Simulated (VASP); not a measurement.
A run of VASP 6.6.1 is set up as follows.

File INCAR:

```
SYSTEM = Se
PREC = Accurate
ENCUT = 520
EDIFF = 1E-6
ISMEAR = -1
SIGMA = 0.03
LREAL = .FALSE.
LASPH = .TRUE.
NELM = 60
ALGO = Normal
ISIF = 2
LWAVE = .FALSE.
LCHARG = .FALSE.
GGA = PE
NBANDS = 9
```

KPOINTS

```
regular mesh
0
G
  16 16 16
  0 0 0
```

Contents of POSCAR:

```
Se
1.0
    0.0000000000      2.1224015255      2.1224015255
    2.1224015255      0.0000000000      2.1224015255
    2.1224015255      2.1224015255      0.0000000000
Se
1
Direct
    0.0000000000      0.0000000000      0.0000000000
```

Potentials or basis: VASP PAW PBE potentials, release 64 (Se).

Run with:

```sh
$ cat potpaw_PBE.64/Se/POTCAR > POTCAR
$ mpirun -np 1 vasp_std > vasp.out
```

(1) What does it give for the band gap on the k mesh?

(2) Predict the pressure.

Results:

(1) zero (band 3 reaches 9.54 eV, above the bottom of band 4 at 3.70 eV).

(2) 5.0 GPa.

Timing: the PBE single point behind this took 5.5 s (wall time) on one MPI rank of Intel Xeon 6975P-C (Granite Rapids). The host was shared, so the time is rough.
